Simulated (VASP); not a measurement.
Wanted: the native input for a VASP 6.6.1 run.

- Task: single point
- Functional: LDA
- Potentials or basis: VASP PAW LDA potentials, release 64 (As)
- Cutoff: 500 eV
- k mesh: 13 × 13 × 13
- Occupations: fermi-dirac, width 0.05 eV
- Spin: no spin polarisation
- Dipole correction: no
- Further INCAR settings: ALGO = Normal; EDIFF = 1e-06; NBANDS = 8

The structure of As lies in POSCAR:

```
As
1.0
    2.7036817400      0.0000000000      0.0000000000
    0.0000000000      2.7036817400      0.0000000000
    0.0000000000      0.0000000000      2.7036817400
As
1
Direct
    0.5000000000      0.5000000000      0.5000000000
```

This isn't the form of As at room conditions, which is rhombohedral.

These files were run (other wordings do the same):

INCAR

```
PREC = Accurate ; ENCUT = 500
EDIFF = 1E-6 ; ISMEAR = -1
SIGMA = 0.05 ; LREAL = F
LASPH = T ; NELM = 120
ALGO = Normal ; ISIF = 2
LWAVE = F ; LCHARG = F
GGA = CA ; NBANDS = 8
GGA_COMPAT = F
```

KPOINTS

```
regular mesh
0
Gamma
  13 13 13
```

Potentials or basis: VASP PAW LDA potentials, release 64 (As).

Launch:

```bash
$ cat potpaw_LDA.64/As/POTCAR > POTCAR
$ mpirun -np 1 vasp_std > vasp.out
```

It gave:

* Pressure: -2.6 GPa
* Band gap on the k mesh: zero (an odd number of electrons rules out a gap without spin polarisation)

Caveat: an odd number of electrons without spin polarisation forces a metal; a magnetic or distorted state may lie lower.

Wall time 4.7 s on 1 thread of AMD EPYC 7R13 Processor (Zen 3) (shared host), peak memory 0.09 GiB.
